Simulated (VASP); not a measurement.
# Al (I4mm) in VASP: single point with PBEsol+D3(BJ)

Aim: the single point of Al with PBEsol+D3(BJ).

All numbers are computed with VASP 6.6.1; they aren't measurements. Logs are shortened: lines on timing, memory, paths and dates and some standing lists are left out, and cuts for length are marked.

### 1 The cell of the first run

The structure is tetragonal, space group I4mm (No. 107). The conventional cell has a = 5.604 Å, b = 5.604 Å, c = 7.925 Å, α = 90.00°, β = 90.00°, γ = 90.00°. Al (site symmetry 4mm) has 12 Al at 2.69 to 2.92 Å within 3.5 Å. Within 3.5 Å of Al (site symmetry m) lie 12 Al at 2.69 to 2.92 Å. Within 3.7 Å of Al (site symmetry 2mm) lie 12 Al at 2.80 to 2.81 Å. Al (site symmetry 4mm) has 13 Al at 2.80 to 3.80 Å within 3.8 Å.

### 2 Single point, PBEsol+D3(BJ) (atom 1 (Al) moved +0.167 Å along Cartesian [0 1 0])

INCAR reads:

```
SYSTEM = Al
ALGO     = Fast           ! electronic algorithm
EDIFF    = 1E-7           ! SCF threshold, eV
ENCUT    = 520            ! plane-wave cutoff, eV
GGA      = PS             ! functional
ISIF     = 2              ! what is computed and relaxed
ISMEAR   = 0              ! smearing method
IVDW     = 12             ! dispersion correction
LASPH    = .True.         ! aspherical terms in the spheres
LCHARG   = .True.         ! write CHGCAR
LELF     = .True.         ! ELF
LREAL    = .False.        ! projectors in reciprocal space
LVHAR    = .True.       
LWAVE    = .False.        ! write WAVECAR
NBANDS   = 22             ! bands
NELM     = 60             ! most SCF steps
PREC     = Accurate       ! precision mode
SIGMA    = 0.15           ! smearing width, eV
```

KPOINTS reads:

```
k-points
0
Gamma
  14 14 14
  0 0 0
```

POSCAR reads:

```
Al
1.0
   -3.9625552280      3.9625552280      0.0000000000
   -3.9625552280      0.0000000000      3.9625552280
    0.0000000000      3.9625552280      3.9625552280
Al
8
Direct
    0.0210344071     -0.0210344071      0.0210344071
    0.5000000000      0.0000000000      0.0000000000
    0.0000000000      0.5000000000      0.0000000000
    0.0000000000      0.0000000000      0.5000000000
    0.5000000000      0.5000000000      0.0000000000
    0.5000000000      0.0000000000      0.5000000000
    0.0000000000      0.5000000000      0.5000000000
    0.5000000000      0.5000000000      0.5000000000
```

Potentials or basis: VASP PAW PBE potentials, release 64 (Al).

The run is started by

```console
$ cat potpaw_PBE.64/Al/POTCAR > POTCAR
$ mpirun -np 1 vasp_std > vasp.out
```

OUTCAR:

```text
SYSTEM = Al
   EDIFF = 1E-7
   ENCUT = 520
   GGA = PS
   ISIF = 2
   ISMEAR = 0
   IVDW = 12
   LASPH = .True.
   LREAL = .False.
   NELM = 60
   PREC = Accurate
 IVDW          = 12

 ion  position               nearest neighbor table
   1  0.021  0.979  0.021-   2 2.69   4 2.69   5 2.69   7 2.69   3 2.81   3 2.81   6 2.81   6 2.81
                             7 2.92   5 2.92   2 2.92   4 2.92
   2  0.500  0.000  0.000-   1 2.69   5 2.80   6 2.80   4 2.80   6 2.80   8 2.80   3 2.80   5 2.80
                             8 2.80   3 2.80   4 2.80   1 2.92
   3  0.000  0.500  0.000-   5 2.80   7 2.80   4 2.80   7 2.80   8 2.80   2 2.80   4 2.80   2 2.80
                             5 2.80   8 2.80   1 2.81   1 2.81
   4  0.000  0.000  0.500-   1 2.69   6 2.80   7 2.80   2 2.80   3 2.80   3 2.80   7 2.80   8 2.80
                             2 2.80   6 2.80   8 2.80   1 2.92
   5  0.500  0.500  0.000-   1 2.69   2 2.80   3 2.80   8 2.80   6 2.80   7 2.80   8 2.80   2 2.80
                             6 2.80   3 2.80   7 2.80   1 2.92
   6  0.500  0.000  0.500-   2 2.80   4 2.80   8 2.80   2 2.80   5 2.80   5 2.80   7 2.80   8 2.80
                             4 2.80   7 2.80   1 2.81   1 2.81
   7  0.000  0.500  0.500-   1 2.69   3 2.80   4 2.80   8 2.80   3 2.80   5 2.80   4 2.80   6 2.80
                             5 2.80   6 2.80   8 2.80   1 2.92
   8  0.500  0.500  0.500-   5 2.80   6 2.80   7 2.80   2 2.80   3 2.80   5 2.80   2 2.80   4 2.80
                             6 2.80   3 2.80   4 2.80   7 2.80

  LATTYP: Found a face centered cubic cell.
 ALAT       =     7.9251104560

  Lattice vectors:

 A1 = (  -3.9625552280,   3.9625552280,   0.0000000000)
 A2 = (  -3.9625552280,   0.0000000000,   3.9625552280)
 A3 = (   0.0000000000,   3.9625552280,   3.9625552280)

Analysis of symmetry for initial positions (statically):
=====================================================================
 Subroutine PRICEL returns:
 Original cell was already a primitive cell.

 Routine SETGRP: Setting up the symmetry group for a
 face centered cubic supercell.

 Subroutine GETGRP returns: Found  8 space group operations
 (whereof  8 operations were pure point group operations)
 out of a pool of 48 trial point group operations.

The static configuration has the point symmetry C_4v.

Analysis of symmetry for dynamics (positions and initial velocities):
=====================================================================
 Subroutine PRICEL returns:
 Original cell was already a primitive cell.

 Routine SETGRP: Setting up the symmetry group for a
 face centered cubic supercell.

 Subroutine GETGRP returns: Found  8 space group operations
[... 126 lines left out ...]
   NELECT =      24.0000    total number of electrons
   NUPDOWN=      -1.0000    fix difference up-down
   EMIN   =  10.00;   EMAX   =-10.00  energy-range for DOS
   EFERMI =   0.00;   METHOD = LEGACY
   ISMEAR =     0;   SIGMA  =   0.15  broadening in eV -4-tet -1-fermi 0-gaus
   EFERMI_NEDOS =   21; number of points for ismear=-14 and -15
   IALGO  =     68    algorithm
   IMIX   =      4    mixing-type and parameters
     AMIX     =   0.40;   BMIX     =  1.00
     AMIX_MAG =   1.60;   BMIX_MAG =  1.00
  volume/ion in A,a.u.               =      15.55       104.97
  Fermi-wavevector in a.u.,A,eV,Ry     =   0.945859  1.787415 12.172452  0.894650
  Thomas-Fermi vector in A             =   2.073802
   LORBIT       =      0    0 simple, 1 ext, 2 COOP (PROOUT), +10 PAW based schemes
   GGA     = PS    functional components
   LHFCALC =     F    Hartree Fock is set to
   AEXX    =    0.0000 exact exchange contribution
   IVDW    =    12    specifies the selected vdW correction
   LEPSILON=     F    determine dielectric tensor
   LRPA    =     F    only Hartree local field effects (RPA)
 non-spin polarized calculation
 RMM-DIIS sequential band-by-band and
 Gauss-broadening in eV      SIGMA  =   0.15
  energy-cutoff  :      520.00
  volume of cell :      124.44
 maximum number of plane-waves:      3383
 NGX is ok and might be reduce to    42

 number of electron      24.0000000 magnetization

 Free energy of the ion-electron system (eV)
  ---------------------------------------------------
  ext. energy  EPLUGINS =         0.00000000
  ---------------------------------------------------
  free energy    TOTEN  =       -32.61782792 eV

  energy without entropy =      -32.58010999  energy(sigma->0) =      -32.59896895

 E-fermi :   8.5775     XC(G=0): -10.4721

 val. band max:        8.5750698965   @ k =   0.5000   0.2857   0.0714
 cond. band min:       8.5786095883   @ k =   0.0714   0.5000   0.2857
 fundamental gap:      0.0035396918
 Fermi energy:         8.5774563739

 k-point     1 :       0.0000    0.0000    0.0000
  band No.  band energies     occupation
      1      -2.9733      2.00000
      2       3.6530      2.00000
      3       3.7191      2.00000
      4       3.7191      2.00000
      5       3.7347      2.00000
      6       4.1265      2.00000
[... 589 lines left out ...]
     21      13.0918      0.00000
     22      13.9295      0.00000

 [... further k-points ...]

------------------------ aborting loop because EDIFF is reached ----------------------------------------

 Edisp (eV)   -2.69645

 E8    (eV) :    -1.8159

  FORCE on cell =-STRESS in cart. coord.  units (eV):
  Direction    XX          YY          ZZ          XY          YZ          ZX
  --------------------------------------------------------------------------------------
  -------------------------------------------------------------------------------------
  Total       0.29027     0.34591     0.29027     0.00000     0.00000     0.00000
  in kB       3.73733     4.45361     3.73733     0.00000     0.00000     0.00000
  external pressure =        3.98 kB  Pullay stress =        0.00 kB

 VOLUME and BASIS-vectors are now :
 -----------------------------------------------------------------------------
  energy-cutoff  :      520.00
  volume of cell :      124.44
      direct lattice vectors                 reciprocal lattice vectors
    -3.962555228  3.962555228  0.000000000    -0.126181207  0.126181207 -0.126181207
    -3.962555228  0.000000000  3.962555228    -0.126181207 -0.126181207  0.126181207
     0.000000000  3.962555228  3.962555228     0.126181207  0.126181207  0.126181207

 POSITION                                       TOTAL-FORCE (eV/Angst)
 -----------------------------------------------------------------------------------
     -3.96256      0.16670      3.96256         0.000000     -0.947361      0.000000
     -1.98128      1.98128      0.00000        -0.285829      0.253665      0.000000
     -1.98128      0.00000      1.98128         0.000000     -0.047663      0.000000
      0.00000      1.98128      1.98128         0.000000      0.253665      0.285829
     -3.96256      1.98128      1.98128         0.000000      0.253665     -0.285829
     -1.98128      3.96256      1.98128         0.000000     -0.047663     -0.000000
     -1.98128      1.98128      3.96256         0.285829      0.253665      0.000000
     -3.96256      3.96256      3.96256         0.000000      0.028028      0.000000
 -----------------------------------------------------------------------------------
    total drift:                               -0.000000     -0.000005      0.000000

  FREE ENERGIE OF THE ION-ELECTRON SYSTEM (eV)
  ---------------------------------------------------
  free  energy   TOTEN  =       -35.3142814480 eV

  energy  without entropy=      -35.2765635158  energy(sigma->0) =      -35.29542248
```

stdout:

```text
POSCAR found type information on POSCAR Al
 POSCAR found :  1 types and       8 ions
 scaLAPACK will be used
 -----------------------------------------------------------------------------
|                                                                             |
|                                                                             |
|     You enforced a specific xc type in the INCAR file but a different       |
|     I HOPE YOU KNOW WHAT YOU ARE DOING!                                     |
|                                                                             |
 -----------------------------------------------------------------------------

 LDA part: xc-table for (Slater+PW92), standard interpolation
 POSCAR, INCAR and KPOINTS ok, starting setup
 FFT: planning ... GRIDC
 FFT: planning ... GRID_SOFT
 FFT: planning ... GRID
 WAVECAR not read
 entering main loop
WARNING in EDDRMM: call to ZHEGV failed, returncode =   8  4     22
```

Wall time 21 min (1 thread of Intel Xeon 8259CL, shared host); peak memory 0.55 GiB.

What came out:

| Item | Value |
| --- | --- |
| Free energy | -35.3143 eV |
| Pressure | 0.4 GPa |
| Largest force | 0.947 eV/Å |
| Band gap on the k mesh | zero (bands 12 and 13 overlap by 2.84 eV) |
| Dispersion energy per atom | -0.337 eV |

Forces in eV/Å, atoms in the order of the input:
```
Al   0.000 -0.947  0.000
Al  -0.286  0.254  0.000
Al   0.000 -0.048  0.000
Al   0.000  0.254  0.286
Al   0.000  0.254 -0.286
Al   0.000 -0.048  0.000
Al   0.286  0.254  0.000
Al   0.000  0.028  0.000
```

Levels at points of the mesh, in eV from the Fermi level:
| k point | band 8 | band 9 | band 10 | band 11 | band 12 | band 13 | band 14 | band 15 | band 16 | band 17 |
| --- | --- | --- | --- | --- | --- | --- | --- | --- | --- | --- |
| (0.00, 0.00, 0.00) | -4.45 | -4.39 | -3.05 | -3.05 | -3.05 | -1.64 | -1.63 | -1.61 | 5.23 | 5.23 |
| (0.50, 0.00, 0.00) | -5.08 | -0.87 | -0.83 | -0.81 | -0.77 | -0.75 | -0.71 | 3.46 | 3.53 | 3.73 |
| (0.50, 0.50, 0.00) | -0.93 | -0.92 | -0.91 | 0.03 | 0.06 | 1.01 | 1.16 | 1.31 | 1.37 | 1.43 |
| (0.50, 0.00, 0.50) | -1.06 | -0.79 | -0.79 | 0.02 | 0.05 | 1.22 | 1.24 | 1.24 | 1.24 | 1.44 |

Caveat: the cell differs from its parent crystal (atom 1 (Al) moved +0.167 Å along Cartesian [0 1 0]); the PAW data sets were made with another functional, which shifts forces and pressure a little.
